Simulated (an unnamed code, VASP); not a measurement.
**Two plane-wave programs on HfF5**

The input INCAR:

```
SYSTEM = HfF5
  ALGO = Normal
  EDIFF = 1E-6
  ENCUT = 520
  GGA = PE
  ISIF = 2
  ISMEAR = 0
  LASPH = .True.
  LCHARG = .True.
  LELF = .True.
  LREAL = .False.
  LVHAR = .True.
  LWAVE = .False.
  NBANDS = 32
  NELM = 60
  PREC = Accurate
  SIGMA = 0.1
```

File KPOINTS:

```
k-points
0
Gamma
  6 6 4
  0 0 0
```

POSCAR

```
HfF5
1.0
    5.0971220800      0.0000000000      0.0000000000
   -2.5485610400      4.4142372000      0.0000000000
    0.0000000000      0.0000000000      3.9665350900
Hf F
1 5
Direct
    0.0000000000      0.0000000000      0.0000000000
    0.3333333300      0.6666666700      0.0000000000
    0.6666666700      0.3333333300      0.0000000000
    0.5000000000      0.0000000000      0.5000000000
    0.5000000000      0.5000000000      0.5000000000
    0.0000000000      0.5000000000      0.5000000000
```

Input for the unnamed code:

```yaml
crystal:
  lattice:
    - [5.09712208, 0.0, 0.0]
    - [-2.54856104, 4.4142372, 0.0]
    - [0.0, 0.0, 3.96653509]
  atoms:
    - { symbol: Hf, position: [0.0, 0.0, 0.0] }
    - { symbol: F, position: [0.33333333, 0.66666667, 0.0] }
    - { symbol: F, position: [0.66666667, 0.33333333, 0.0] }
    - { symbol: F, position: [0.5, 0.0, 0.5] }
    - { symbol: F, position: [0.5, 0.5, 0.5] }
    - { symbol: F, position: [0.0, 0.5, 0.5] }
basis:
  ecutwfc: 420
kpoints:
  mp_grid: { grid: [6, 6, 4] }
hamiltonian:
  xc: pbe
scf:
  occupations: { method: gaussian, width: 0.1 }
  lower_state_search: "off"
output:
  forces: true
  stress: true
  eigenvalues: true
```

Change from the starting cell: species swapped into the ScBe5 type (P6/mmm, No. 191).

Alike in both runs: task single point; functional PBE; k mesh 6 × 6 × 4; occupations gaussian, width 0.1 eV; no spin polarisation.

|  | VASP | unnamed code |
| --- | --- | --- |
| version | VASP 6.6.1 | unnamed code |
| potentials or method | VASP PAW PBE potentials, release 64 (Hf_pv, F) | scalar-relativistic, plane waves, PAW |
| plane-wave cutoff (eV) | 520 | 420 |
| valence electrons in the cell | 45 | 61 |

```csv
,VASP,unnamed code,unnamed code less VASP
gap on the k mesh at the Fermi level (eV),none,none,-
pressure (GPa),-20.1,-19.7,+0.43
"traceless stress, the component that is largest in VASP (GPa)",20.21,20.43,+0.219
```

A gap of «none» marks a metal or a gap that the smearing closes. With one functional, cell and mesh, what is left measures potentials, basis and numerics. VASP's potentials hold 45 valence electrons a cell and the unnamed code's 61, so a difference there can come from the potentials and not from the codes.

The k mesh is coarse, so the values compare programs but aren't converged. Spin-orbit coupling is off throughout.

How long it took:

|  | unnamed code | VASP |
| --- | --- | --- |
| wall time | 4.7 s | not given |
| run on | 1 thread | 1 core |
| processor | Intel Xeon Platinum 8259CL (Skylake/Cascade Lake) | Intel Xeon 6975P-C (Granite Rapids) |
| launch command | `dft run input.yaml --threads 1 --pin off --max-ram 2560MiB --backend cpu --events-out ev --progress --plain --runs-dir out` | `mpirun -np 1 vasp_std > vasp.out` |

Each run was timed once on a shared host, so it is rough. A time includes anything else that the run computed. The unnamed code was a development build. These times show the scale of the cost.
